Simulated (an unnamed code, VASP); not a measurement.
## Mg5ZnO6 in VASP and in the unnamed code

File INCAR:

```
PREC     = Accurate       # precision mode
ENCUT    = 600            # plane-wave cutoff, eV
EDIFF    = 1E-6           # SCF threshold, eV
ISMEAR   = 0              # smearing method
SIGMA    = 0.02           # smearing width, eV
LREAL    = False          # projectors in reciprocal space
LASPH    = True           # aspherical terms in the spheres
NELM     = 120            # most SCF steps
ALGO     = Normal         # electronic algorithm
ISIF     = 2              # what is computed and relaxed
LWAVE    = False          # write WAVECAR
LCHARG   = False          # write CHGCAR
GGA      = PE             # functional
NBANDS   = 41             # bands
GGA_COMPAT= False
```

The input KPOINTS:

```
regular mesh
0
Gamma
  8 8 2
```

Contents of POSCAR:

```
Mg5ZnO6
1.0
    3.0186229121      0.0000000000      0.0000000000
    0.0000000000      3.0186229121      0.0000000000
    0.0000000000      0.0000000000     12.7992760565
Mg Zn O
5 1 6
Direct
    0.0000000000      0.0000000000      0.6655847162
    0.5000000000      0.5000000000      0.5000000000
    0.0000000000      0.0000000000      0.3344152838
    0.5000000000      0.5000000000      0.1668094998
    0.5000000000      0.5000000000      0.8331905002
    0.0000000000      0.0000000000      0.0000000000
    0.0000000000      0.0000000000      0.5000000000
    0.5000000000      0.5000000000      0.3340229278
    0.0000000000      0.0000000000      0.1690970157
    0.5000000000      0.5000000000      0.0000000000
    0.0000000000      0.0000000000      0.8309029843
    0.5000000000      0.5000000000      0.6659770722
```

Input for the unnamed code:

```yaml
crystal:
  lattice:
    - [3.0186229121, 0.0, 0.0]
    - [0.0, 3.0186229121, 0.0]
    - [0.0, 0.0, 12.7992760565]
  atoms:
    - { symbol: Mg, position: [0.0, 0.0, 0.6655847162] }
    - { symbol: Mg, position: [0.5, 0.5, 0.5] }
    - { symbol: Mg, position: [0.0, 0.0, 0.3344152838] }
    - { symbol: Mg, position: [0.5, 0.5, 0.1668094998] }
    - { symbol: Mg, position: [0.5, 0.5, 0.8331905002] }
    - { symbol: Zn, position: [0.0, 0.0, 0.0] }
    - { symbol: O, position: [0.0, 0.0, 0.5] }
    - { symbol: O, position: [0.5, 0.5, 0.3340229278] }
    - { symbol: O, position: [0.0, 0.0, 0.1690970157] }
    - { symbol: O, position: [0.5, 0.5, 0.0] }
    - { symbol: O, position: [0.0, 0.0, 0.8309029843] }
    - { symbol: O, position: [0.5, 0.5, 0.6659770722] }
basis:
  ecutwfc: 420
kpoints:
  mp_grid: { grid: [8, 8, 2] }
  band_path: { path: [VBM, CBM], npoints: 2 }
hamiltonian:
  xc: pbe
scf:
  occupations: { method: gaussian, width: 0.02 }
output:
  forces: false
  stress: false
  eigenvalues: true
checkpoint:
  read: start.run
  write: ck
  compress: false
  write_wavefunctions: false
  write_every: 100000
```

Alike in both runs: task single point; functional PBE; k mesh 8 × 8 × 2; occupations gaussian, width 0.02 eV; no spin polarisation.

```csv
,VASP,unnamed code
version,VASP 6.6.1,unnamed code
potentials or method,"VASP PAW PBE potentials, release 64 (Mg, Zn, O)","scalar-relativistic, plane waves, PAW"
plane-wave cutoff (eV),600,420
valence electrons in the cell,58,98
```

|  | VASP | unnamed code | unnamed code less VASP |
| --- | --- | --- | --- |
| gap on the k mesh at the Fermi level (eV) | 2.65 | 2.68 | +0.027 |
| least direct gap on the mesh (eV) | 3.45 | 3.47 | +0.017 |

With one functional, cell and mesh, what is left measures potentials, basis and numerics. VASP's potentials hold 58 valence electrons a cell and the unnamed code's 98, so a difference there can come from the potentials and not from the codes.

Cost of the runs:

- unnamed code: 73 s of wall time on 1 thread of an Intel Xeon at 2.5 GHz (Skylake/Cascade Lake), started by `dft run input.yaml --threads 1 --pin off --max-ram 2560MiB --backend cpu --events-out ev --progress --plain --runs-dir out`.

Each run was timed once on a shared host, so it is rough. A run may also have computed things that aren't shown. The unnamed code was a development build.
